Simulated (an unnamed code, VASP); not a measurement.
**Two plane-wave programs on GaAs**

The input INCAR:

```
SYSTEM = GaAs
PREC = Accurate
ENCUT = 500
EDIFF = 1E-6
ISMEAR = -1
SIGMA = 0.05
LREAL = .FALSE.
LASPH = .TRUE.
NELM = 120
ALGO = Normal
ISIF = 2
LWAVE = .FALSE.
LCHARG = .FALSE.
GGA = PE
NBANDS = 16
GGA_COMPAT = .FALSE.
```

Contents of KPOINTS:

```
regular mesh
0
G
  9 9 9
  0 0 0
```

File POSCAR:

```
GaAs
1.0
    0.0000000000      2.7313663052      2.7313663052
    2.7313663052      0.0000000000      2.7313663052
    2.7313663052      2.7313663052      0.0000000000
Ga As
1 1
Direct
    0.0000000000      0.0000000000      0.0000000000
    0.5000000000      0.5000000000      0.5000000000
```

File input.yaml:

```yaml
crystal:
  lattice:
    - [0.0, 2.7313663052, 2.7313663052]
    - [2.7313663052, 0.0, 2.7313663052]
    - [2.7313663052, 2.7313663052, 0.0]
  atoms:
    - { symbol: Ga, position: [0.0, 0.0, 0.0] }
    - { symbol: As, position: [0.5, 0.5, 0.5] }
hamiltonian:
  xc: pbe
  pseudopotentials: { kind: paw, paw: { folder: soft_1 } }
kpoints:
  mp_grid: { grid: [9, 9, 9] }
scf:
  occupations: { method: fermi_dirac, width: 0.05 }
output:
  forces: true
  stress: true
  eigenvalues: true
```

Alike in both runs: task single point; functional PBE; k mesh 9 × 9 × 9; occupations fermi-dirac, width 0.05 eV; no spin polarisation.

|  | VASP | unnamed code |
| --- | --- | --- |
| version | VASP 6.6.1 | unnamed code |
| potentials or method | VASP PAW PBE potentials, release 64 (Ga_d, As) | unnamed-code PAW soft_1 |
| plane-wave cutoff (eV) | 500 | 420 |
| valence electrons in the cell | 18 | 28 |

VASP gave:

* gap on the k mesh at the Fermi level (eV): none
* pressure (GPa): -2.4

What did the unnamed code give for the same quantities?

gap on the k mesh at the Fermi level (eV): none; pressure (GPa): -2.5.

A gap of «none» marks a metal or a gap that the smearing closes. VASP's potentials hold 18 valence electrons a cell and the unnamed code's 28, so a difference there can come from the potentials and not from the codes.

Run times:

- unnamed code: 1.3 s of wall time on 1 thread of an Intel Xeon at 2.3 GHz, started by `dft run input.yaml --threads 1 --pin off --max-ram 3584MiB --backend cpu --events-out ev --progress --plain --runs-dir out`.

Each time is that of a single run on a shared host, so it is rough. A time includes anything else that the run computed. The unnamed code was a development build. These times show the scale of the cost.
